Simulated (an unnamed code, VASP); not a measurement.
## Two plane-wave programs on AlFe2

File POSCAR:

```
AlFe2
1.0
    4.1349222188      0.0000000000      0.0000000000
   -2.0674611094      3.5809476842      0.0000000000
    0.0000000000      0.0000000000      2.5522020000
Al Fe
1 2
Direct
    0.0000000000      0.0000000000      0.0000000000
    0.3333333333      0.6666666667      0.5000000000
    0.6666666667      0.3333333333      0.5000000000
```

The input INCAR.step1:

```
  PREC = Accurate
  ENCUT = 520
  ISMEAR = 0
  SIGMA = 0.1
  LREAL = False
  LASPH = True
  NELM = 100
  NBANDS = 16
  GGA = PE
  ALGO = Normal
  EDIFF = 1E-4
  LWAVE = True
  LCHARG = False
```

File INCAR.step2:

```
  PREC = Accurate
  ENCUT = 520
  EDIFF = 1E-6
  ISMEAR = 0
  SIGMA = 0.1
  LREAL = False
  LASPH = True
  NELM = 100
  ALGO = Normal
  ISIF = 2
  LWAVE = False
  LCHARG = True
  METAGGA = R2SCAN
  LMIXTAU = True
  LELF = True
  LVHAR = True
  NBANDS = 16
  ISTART = 1
```

Contents of KPOINTS:

```
Automatic mesh
0
Gamma
  12 12 16
```

Input for the unnamed code:

```yaml
crystal:
  lattice:
    - [4.1349222188, 0.0, 0.0]
    - [-2.0674611094, 3.5809476842, 0.0]
    - [0.0, 0.0, 2.552202]
  atoms:
    - { symbol: Al, position: [0.0, 0.0, 0.0] }
    - { symbol: Fe, position: [0.3333333333, 0.6666666667, 0.5] }
    - { symbol: Fe, position: [0.6666666667, 0.3333333333, 0.5] }
basis:
  ecutwfc: 500
kpoints:
  mp_grid: { grid: [12, 12, 16] }
hamiltonian:
  xc: r2scan
scf:
  occupations: { method: gaussian, width: 0.1 }
  lower_state_search: "off"
output:
  forces: true
  stress: true
  eigenvalues: true
```

Alike in both runs: task single point; functional r2SCAN; k mesh 12 × 12 × 16; occupations gaussian, width 0.1 eV; no spin polarisation.

```csv
,VASP,unnamed code
version,VASP 6.6.1,unnamed code
potentials or method,"VASP PAW PBE potentials, release 64 (Al, Fe), cutoff 520 eV","scalar-relativistic, plane waves, PAW"
valence electrons in the cell,19,35
```

|  | VASP | unnamed code | unnamed code less VASP |
| --- | --- | --- | --- |
| gap on the k mesh at the Fermi level (eV) | none | none | - |
| pressure (GPa) | -19.3 | -19.4 | -0.08 |
| traceless stress, the component that is largest in VASP (GPa) | 9.86 | 9.88 | +0.020 |

VASP's potentials were made for PBE, not for r2SCAN. A gap of «none» marks a metal or a gap that the smearing closes. VASP's potentials hold 19 valence electrons a cell and the unnamed code's 35, so a difference there can come from the potentials and not from the codes.

Time and hardware:

|  | unnamed code | VASP |
| --- | --- | --- |
| wall time | 17 s | not given |
| run on | 1 thread | 1 core |
| processor | Arm Neoverse V2 | Intel Xeon Platinum 8175M (Skylake/Cascade Lake) |
| launch command | `dft run input.yaml --threads 1 --pin off --max-ram 2560MiB --backend cpu --events-out ev --progress --plain --runs-dir out` | `mpirun -np 1 vasp_std > vasp.out` |

Each time is that of a single run on a host shared with other jobs, which can slow it. A run may also have computed things that aren't shown. The unnamed code was a development build.
